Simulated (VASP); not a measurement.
Here is a VASP 6.6.1 calculation.

File INCAR:

```
PREC = Accurate
ENCUT = 520
EDIFF = 1E-6
ISMEAR = -1
SIGMA = 0.05
LREAL = F
LASPH = T
NELM = 100
ALGO = Normal
ISIF = 2
LWAVE = F
LCHARG = T
GGA = RE
IVDW = 12
LELF = T
LVHAR = T
NBANDS = 32
```

The input KPOINTS:

```
Automatic mesh
0
Gamma
  7 7 7
```

POSCAR

```
Bi2Te3
1.0
    2.1482323364      1.2402825177      9.9581458525
   -2.1482323364      1.2402825177      9.9581458525
    0.0000000000     -2.4805650355      9.9581458525
Bi Te
2 3
Direct
    0.6000000000      0.6000000000      0.6000000000
    0.4000000000      0.4000000000      0.4000000000
    0.7905000000      0.7905000000      0.7905000000
    0.2095000000      0.2095000000      0.2095000000
    0.0000000000      0.0000000000      0.0000000000
```

Potentials or basis: VASP PAW PBE potentials, release 64 (Bi_d, Te).

Command:

```bash
$ cat potpaw_PBE.64/Bi_d/POTCAR potpaw_PBE.64/Te/POTCAR > POTCAR
$ mpirun -np 1 vasp_std > vasp.out
```

Q: Estimate the dispersion energy per atom.

A: -0.893 eV.

Q: Estimate the largest force.

A: 0.395 eV/Å.

Q: Predict the pressure.

A: 2.2 GPa.

Forces in eV/Å, atoms in the order of the input:
```
Bi   0.000  0.000  0.150
Bi   0.000  0.000 -0.150
Te   0.000  0.000  0.395
Te   0.000  0.000 -0.395
Te   0.000  0.000  0.000
```

Caveat: the PAW data sets were made with another functional, which shifts forces and pressure a little.

Timing: the revPBE+D3(BJ) single point behind this (5 atoms in its input) needed 20 min on one MPI rank of AMD EPYC 7R13 (Zen 3). The host was shared with other jobs, which can slow a run.
